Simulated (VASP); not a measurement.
# Si2Mo in VASP: single point with LDA

Aim: the single point of Si2Mo with LDA.

All numbers are computed with VASP 6.6.1; they aren't measurements. Logs are shortened: lines on timing, memory, paths and dates and some standing lists are left out, and cuts for length are marked.

## 1. The cell of the first run

The cell holds a slab with vacuum, 6 atoms: a = 3.175 Å, b = 3.175 Å, c = 24.714 Å, α = 90.00°, β = 90.00°, γ = 90.00°.

## 2. Single point, LDA

The input, INCAR:

```
SYSTEM = Si2Mo
  ALGO = Normal
  DIPOL = 0.5 0.5 0.370
  EDIFF = 1E-6
  ENCUT = 400
  GGA_COMPAT = .FALSE.
  IDIPOL = 3
  ISIF = 2
  ISMEAR = 1
  LASPH = .TRUE.
  LCHARG = .TRUE.
  LDIPOL = .TRUE.
  LELF = .TRUE.
  LREAL = .FALSE.
  LVACPOTAV = .TRUE.
  LVHAR = .TRUE.
  LWAVE = .FALSE.
  NBANDS = 31
  NELM = 120
  NELMDL = -8
  PREC = Accurate
  SIGMA = 0.1
```

The input, KPOINTS:

```
k-points
0
G
  10 10 1
  0 0 0
```

The input, POSCAR:

```
Si2Mo
1.0
    3.1752113407      0.0000000000      0.0000000000
    0.0000000000      3.1752113407      0.0000000000
    0.0000000000      0.0000000000     24.7142979578
Si Mo
4 2
Direct
    0.0000000000      0.0000000000      0.2427744462
    0.0000000000      1.0000000000      0.3429280440
    0.5000000000      0.5000000000      0.3953140480
    0.5000000000      0.5000000000      0.5036055272
    0.5000000000      0.5000000000      0.2896087900
    0.0000000000      0.0000000000      0.4463930341
```

Potentials or basis: VASP PAW LDA potentials, release 64 (Si, Mo_sv).

Command:

```
cat potpaw_LDA.64/Si/POTCAR potpaw_LDA.64/Mo_sv/POTCAR > POTCAR
mpirun -np 1 vasp_std > vasp.out
```

OUTCAR:

```text
SYSTEM = Si2Mo
   EDIFF = 1E-6
   ENCUT = 400
   ISIF = 2
   ISMEAR = 1
   LASPH = .TRUE.
   LREAL = .FALSE.
   NELM = 120
   NELMDL = -8
   PREC = Accurate

 ion  position               nearest neighbor table
   1  0.000  0.000  0.243-   2 2.48   5 2.53   5 2.53   5 2.53   5 2.53
   2  0.000  0.000  0.343-   1 2.48   6 2.56   3 2.59   3 2.59   3 2.59   3 2.59   5 2.60   5 2.60
                             5 2.60   5 2.60
   3  0.500  0.500  0.395-   6 2.58   6 2.58   6 2.58   6 2.58   2 2.59   2 2.59   2 2.59   2 2.59
                             5 2.61   4 2.68
   4  0.500  0.500  0.504-   6 2.65   6 2.65   6 2.65   6 2.65   3 2.68
   5  0.500  0.500  0.290-   1 2.53   1 2.53   1 2.53   1 2.53   2 2.60   2 2.60   2 2.60   2 2.60
                             3 2.61
   6  0.000  0.000  0.446-   2 2.56   3 2.58   3 2.58   3 2.58   3 2.58   4 2.65   4 2.65   4 2.65
                             4 2.65

  LATTYP: Found a simple tetragonal cell.
 ALAT       =     3.1752113407
 C/A-ratio  =     7.7835127511

  Lattice vectors:

 A1 = (   3.1752113407,   0.0000000000,   0.0000000000)
 A2 = (   0.0000000000,   3.1752113407,   0.0000000000)
 A3 = (   0.0000000000,   0.0000000000,  24.7142979578)

Analysis of symmetry for initial positions (statically):
=====================================================================
 Subroutine PRICEL returns:
 Original cell was already a primitive cell.

 Routine SETGRP: Setting up the symmetry group for a
 simple tetragonal supercell.

 Subroutine GETGRP returns: Found  8 space group operations
 (whereof  8 operations were pure point group operations)
 out of a pool of 16 trial point group operations.

The static configuration has the point symmetry C_4v.

Analysis of symmetry for dynamics (positions and initial velocities):
=====================================================================
 Subroutine PRICEL returns:
 Original cell was already a primitive cell.

 Routine SETGRP: Setting up the symmetry group for a
 simple tetragonal supercell.

 Subroutine GETGRP returns: Found  8 space group operations
 (whereof  8 operations were pure point group operations)
 out of a pool of 16 trial point group operations.

The dynamic configuration has the point symmetry C_4v.

 Subroutine INISYM returns: Found  8 space group operations
 (whereof  8 operations are pure point group operations),
 and found     1 'primitive' translations

----------------------------------------------------------------------------------------

                                     Primitive cell

  volume of cell :     249.1687

  direct lattice vectors                    reciprocal lattice vectors
     3.175211341  0.000000000  0.000000000     0.314939666  0.000000000  0.000000000
     0.000000000  3.175211341  0.000000000     0.000000000  0.314939666  0.000000000
     0.000000000  0.000000000 24.714297958     0.000000000  0.000000000  0.040462408

  length of vectors
     3.175211341  3.175211341 24.714297958     0.314939666  0.314939666  0.040462408

  position of ions in fractional coordinates (direct lattice)
     0.000000000  0.000000000  0.242774446
     0.000000000  0.000000000  0.342928044
     0.500000000  0.500000000  0.395314048
     0.500000000  0.500000000  0.503605527
     0.500000000  0.500000000  0.289608790
     0.000000000  0.000000000  0.446393034

  ion indices of the primitive-cell ions
   primitive index   ion index
                 1           1
                 2           2
                 3           3
                 4           4
                 5           5
                 6           6

----------------------------------------------------------------------------------------

 KPOINTS: k-points

Automatic generation of k-mesh.
 Grid dimensions read from file:
 generate k-points for:   10   10    1

 Generating k-lattice:

  Cartesian coordinates                     Fractional coordinates (reciprocal lattice)
     0.031493967  0.000000000  0.000000000     0.100000000  0.000000000  0.000000000
     0.000000000  0.031493967  0.000000000     0.000000000  0.100000000  0.000000000
     0.000000000  0.000000000  0.040462408     0.000000000  0.000000000  1.000000000

  Length of vectors
     0.031493967  0.031493967  0.040462408

  Shift w.r.t. Gamma in fractional coordinates (k-lattice)
     0.000000000  0.000000000  0.000000000

 Subroutine IBZKPT returns following result:
 ===========================================

 Found     21 irreducible k-points:

 Following reciprocal coordinates:
            Coordinates               Weight
  0.000000  0.000000  0.000000      1.000000
  0.100000  0.000000  0.000000      4.000000
  0.200000  0.000000  0.000000      4.000000
  0.300000  0.000000  0.000000      4.000000
  0.400000  0.000000  0.000000      4.000000
  0.500000  0.000000  0.000000      2.000000
[... 13 lines left out ...]
  0.500000  0.400000  0.000000      4.000000
  0.500000  0.500000  0.000000      1.000000
   k-points           NKPTS =     21   k-points in BZ     NKDIM =     21   number of bands    NBANDS=     31
   number of dos      NEDOS =    301   number of ions     NIONS =      6
   total plane-waves  NPLWV =  93312
   dimension x,y,z NGX =    24 NGY =   24 NGZ =  162
   dimension x,y,z NGXF=    48 NGYF=   48 NGZF=  324
   ions per type =               4   2
   NGX,Y,Z   is equivalent  to a cutoff of  12.57, 12.57, 10.90 a.u.
   NGXF,Y,Z  is equivalent  to a cutoff of  25.13, 25.13, 21.79 a.u.
 SYSTEM =  Si2Mo
   PREC   = accura    normal or accurate (medium, high low for compatibility)
   ISTART =      0    job   : 0-new  1-cont  2-samecut
   ICHARG =      2    charge: 1-file 2-atom 10-const
   ISPIN  =      1    spin polarized calculation?
   LNONCOLLINEAR =      F non collinear calculations
   LSORBIT =      F    spin-orbit coupling
   LASPH  =      T    aspherical Exc in radial PAW
   ENCUT  =  400.0 eV  29.40 Ry    5.42 a.u.   5.18  5.18 40.30*2*pi/ulx,y,z
   NELM   =    120;   NELMIN=  2; NELMDL= -8     # of ELM steps
   EDIFF  = 0.1E-05   stopping-criterion for ELM
   LREAL  =      F    real-space projection
   EDIFFG = 0.1E-04   stopping-criterion for IOM
   NSW    =      0    number of steps for IOM
   IBRION =     -1    ionic relax: 0-MD 1-quasi-New 2-CG
   NFREE  =      0    steps in history (QN), initial steepest desc. (CG)
   ISIF   =      2    stress and relaxation
   ISYM   =      2    0-nonsym 1-usesym 2-fastsym
   POTIM  = 0.5000    time-step for ionic-motion
   TEBEG  =    0.0;   TEEND  =   0.0 temperature during run
   PSTRESS=    0.0 pullay stress
   NELECT =      44.0000    total number of electrons
   NUPDOWN=      -1.0000    fix difference up-down
   EMIN   =  10.00;   EMAX   =-10.00  energy-range for DOS
   EFERMI =   0.00;   METHOD = LEGACY
   ISMEAR =     1;   SIGMA  =   0.10  broadening in eV -4-tet -1-fermi 0-gaus
   EFERMI_NEDOS =   21; number of points for ismear=-14 and -15
   IALGO  =     38    algorithm
   IMIX   =      4    mixing-type and parameters
     AMIX     =   0.40;   BMIX     =  1.00
     AMIX_MAG =   1.60;   BMIX_MAG =  1.00
  volume/ion in A,a.u.               =      41.53       280.25
  Fermi-wavevector in a.u.,A,eV,Ry     =   0.918462  1.735642 11.477501  0.843572
  Thomas-Fermi vector in A             =   2.043546
   LORBIT       =      0    0 simple, 1 ext, 2 COOP (PROOUT), +10 PAW based schemes
   GGA     = CA    functional components
   LHFCALC =     F    Hartree Fock is set to
   AEXX    =    0.0000 exact exchange contribution
   IVDW    =     0    specifies the selected vdW correction
   LEPSILON=     F    determine dielectric tensor
   LRPA    =     F    only Hartree local field effects (RPA)
 non-spin polarized calculation
 Methfessel and Paxton  Order N= 1 SIGMA  =   0.10
  energy-cutoff  :      400.00
  volume of cell :      249.17
 maximum number of plane-waves:      4576
 NGX is ok and might be reduce to    24
   NGX = 11   NGY = 11   NGZ = 81

 dipolmoment           0.000000      0.000000     -0.047118 electrons x Angstroem

 number of electron      44.0000005 magnetization

 dipolmoment           0.000000      0.000000      0.015337 electrons x Angstroem

 Free energy of the ion-electron system (eV)
  ---------------------------------------------------
  ext. energy  EPLUGINS =         0.00000000
  ---------------------------------------------------
  free energy    TOTEN  =       -48.17117801 eV

  energy without entropy =      -48.17385207  energy(sigma->0) =      -48.17206936

 E-fermi :   0.7376     XC(G=0):  -4.9053

 val. band max:        0.6763902242   @ k =   0.4000   0.0000   0.0000
 cond. band min:       0.7465091250   @ k =   0.5000   0.1000   0.0000
 fundamental gap:      0.0701189007
 Fermi energy:         0.7375947566

 k-point     1 :       0.0000    0.0000    0.0000
  band No.  band energies     occupation
      1     -59.3985      2.00000
      2     -59.3344      2.00000
      3     -33.7293      2.00000
      4     -33.7056      2.00000
      5     -33.6909      2.00000
      6     -33.6909      2.00000
[... 23 lines left out ...]
     30       5.0567      0.00000
     31       5.1330      0.00000

 k-point     2 :       0.1000    0.0000    0.0000
  band No.  band energies     occupation
      1     -59.3964      2.00000
      2     -59.3324      2.00000
      3     -33.7258      2.00000
      4     -33.7193      2.00000
      5     -33.7025      2.00000
      6     -33.6881      2.00000
[... 23 lines left out ...]
     30       5.1639      0.00000
     31       5.2329      0.00000

 k-point     3 :       0.2000    0.0000    0.0000
  band No.  band energies     occupation
      1     -59.3911      2.00000
      2     -59.3273      2.00000
      3     -33.7930      2.00000
      4     -33.7163      2.00000
      5     -33.6945      2.00000
      6     -33.6807      2.00000
[... 23 lines left out ...]
     30       5.6448      0.00000
     31       5.7536      0.00000

 k-point     4 :       0.3000    0.0000    0.0000
  band No.  band energies     occupation
      1     -59.3844      2.00000
      2     -59.3209      2.00000
      3     -33.8832      2.00000
      4     -33.7515      2.00000
      5     -33.7043      2.00000
      6     -33.6848      2.00000
[... 23 lines left out ...]
     30       5.4606      0.00000
     31       6.1697      0.00000

 k-point     5 :       0.4000    0.0000    0.0000
  band No.  band energies     occupation
      1     -59.3790      2.00000
      2     -59.3157      2.00000
      3     -33.9553      2.00000
      4     -33.8200      2.00000
      5     -33.6947      2.00000
      6     -33.6768      2.00000
[... 23 lines left out ...]
     30       5.5980      0.00000
     31       5.7558      0.00000
[... 440 lines left out ...]
     30       4.9370      0.00000
     31       5.9660      0.00000

 k-point    19 :       0.4000    0.4000    0.0000
  band No.  band energies     occupation
      1     -59.3602      2.00000
      2     -59.2975      2.00000
      3     -33.9159      2.00000
      4     -33.9122      2.00000
      5     -33.7842      2.00000
      6     -33.7811      2.00000
[... 23 lines left out ...]
     30       4.9614      0.00000
     31       5.5131      0.00000

 k-point    20 :       0.5000    0.4000    0.0000
  band No.  band energies     occupation
      1     -59.3582      2.00000
      2     -59.2956      2.00000
      3     -33.9398      2.00000
      4     -33.9097      2.00000
      5     -33.8073      2.00000
      6     -33.7787      2.00000
[... 23 lines left out ...]
     30       5.3435      0.00000
     31       5.6030      0.00000

 k-point    21 :       0.5000    0.5000    0.0000
  band No.  band energies     occupation
      1     -59.3562      2.00000
      2     -59.2937      2.00000
      3     -33.9353      2.00000
      4     -33.9353      2.00000
      5     -33.8033      2.00000
      6     -33.8033      2.00000
[... 23 lines left out ...]
     30       5.0329      0.00000
     31       5.2427      0.00000

------------------------ aborting loop because EDIFF is reached ----------------------------------------

  FORCE on cell =-STRESS in cart. coord.  units (eV):
  Direction    XX          YY          ZZ          XY          YZ          ZX
  --------------------------------------------------------------------------------------
  -------------------------------------------------------------------------------------
  Total       -1.6132467     -1.6132467     -3.5387811      0.0000000      0.0000000     -0.0000000
  in kB      -10.3733207    -10.3733207    -22.7546797      0.0000000      0.0000000     -0.0000000
  external PRESSURE =     -14.5004404 kB  Pullay stress =       0.0000000 kB

 VOLUME and BASIS-vectors are now :
 -----------------------------------------------------------------------------
  energy-cutoff  :      400.00
  volume of cell :      249.17
      direct lattice vectors                 reciprocal lattice vectors
     3.175211341  0.000000000  0.000000000     0.314939666  0.000000000  0.000000000
     0.000000000  3.175211341  0.000000000     0.000000000  0.314939666  0.000000000
     0.000000000  0.000000000 24.714297958     0.000000000  0.000000000  0.040462408

 POSITION                                       TOTAL-FORCE (eV/Angst)
 -----------------------------------------------------------------------------------
      0.00000      0.00000      6.00000         0.000000     -0.000000     -0.085594
      0.00000      0.00000      8.47523         0.000000     -0.000000      0.189134
      1.58761      1.58761      9.76991         0.000000     -0.000000      0.378238
      1.58761      1.58761     12.44626         0.000000     -0.000000     -1.213421
      1.58761      1.58761      7.15748         0.000000      0.000000      0.288629
      0.00000      0.00000     11.03229         0.000000     -0.000000      0.443015
 -----------------------------------------------------------------------------------
    total drift:                                0.000000      0.000000      0.000145

  FREE ENERGIE OF THE ION-ELECTRON SYSTEM (eV)
  ---------------------------------------------------
  free  energy   TOTEN  =       -48.1711780079 eV

  energy  without entropy=      -48.1738520698  energy(sigma->0) =      -48.17206936

 vacuum level on the upper side and lower side of the slab         5.569         5.293
```

Run time: 3.2 min. Hardware: 1 thread of Intel Xeon 8481C, shared host; peak memory 0.28 GiB.

What came out:

| Property | Result |
| --- | --- |
| Free energy | -48.1712 eV |
| Largest force | 1.213 eV/Å |
| Band gap on the k mesh | zero (bands 22 and 23 overlap by 0.62 eV) |

Forces on the atoms (eV/Å):
```
Si   0.000  0.000 -0.086
Si   0.000  0.000  0.189
Si   0.000  0.000  0.378
Si   0.000  0.000 -1.213
Mo   0.000  0.000  0.289
Mo   0.000  0.000  0.443
```

The gap in the log of VASP goes by the Fermi energy; the results here count the filled bands.